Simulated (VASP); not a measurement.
A run of VASP 6.6.1 is set up as follows.

File INCAR:

```
SYSTEM = GaP
PREC = Accurate
ENCUT = 400
EDIFF = 1E-6
ISMEAR = 0
SIGMA = 0.05
LREAL = .FALSE.
LASPH = .TRUE.
NELM = 120
ALGO = Normal
ISIF = 2
LWAVE = .FALSE.
LCHARG = .TRUE.
LDIPOL = .TRUE.
IDIPOL = 3
DIPOL = 0.5 0.5 0.409
GGA = PE
IVDW = 12
LELF = .TRUE.
LVHAR = .TRUE.
LVACPOTAV = .TRUE.
NBANDS = 26
GGA_COMPAT = .FALSE.
NELMDL = -8
```

File KPOINTS:

```
Automatic mesh
0
G
  9 9 1
  0 0 0
```

The input POSCAR:

```
GaP
1.0
    3.8812078748      0.0000000000      0.0000000000
   -1.9406039374      3.3612246170      0.0000000000
    0.0000000000      0.0000000000     18.2936109799
Ga P
2 2
Direct
    0.3333333333      0.6666666667      0.2676784532
    0.6666666667      0.3333333333      0.5714350760
    0.6666666667      0.3333333333      0.2459875202
    0.3333333333      0.6666666667      0.5497441430
```

Potentials or basis: VASP PAW PBE potentials, release 64 (Ga_d, P).

Launch:

```sh
$ cat potpaw_PBE.64/Ga_d/POTCAR potpaw_PBE.64/P/POTCAR > POTCAR
$ mpirun -np 1 vasp_std > vasp.out
```

Q: Estimate the dispersion energy per atom.

A: -0.146 eV.

Q: Predict the largest force.

A: 0.040 eV/Å.

Forces in eV/Å, atoms in the order of the input:
```
Ga   0.000  0.000  0.040
Ga   0.000  0.000 -0.023
P    0.000  0.000  0.016
P    0.000  0.000 -0.033
```

Cost: the PBE+D3(BJ) single point behind this (4 atoms in its input) needed 1.7 min of wall time on one MPI rank of Intel Xeon 8259CL. The host was shared with other jobs.
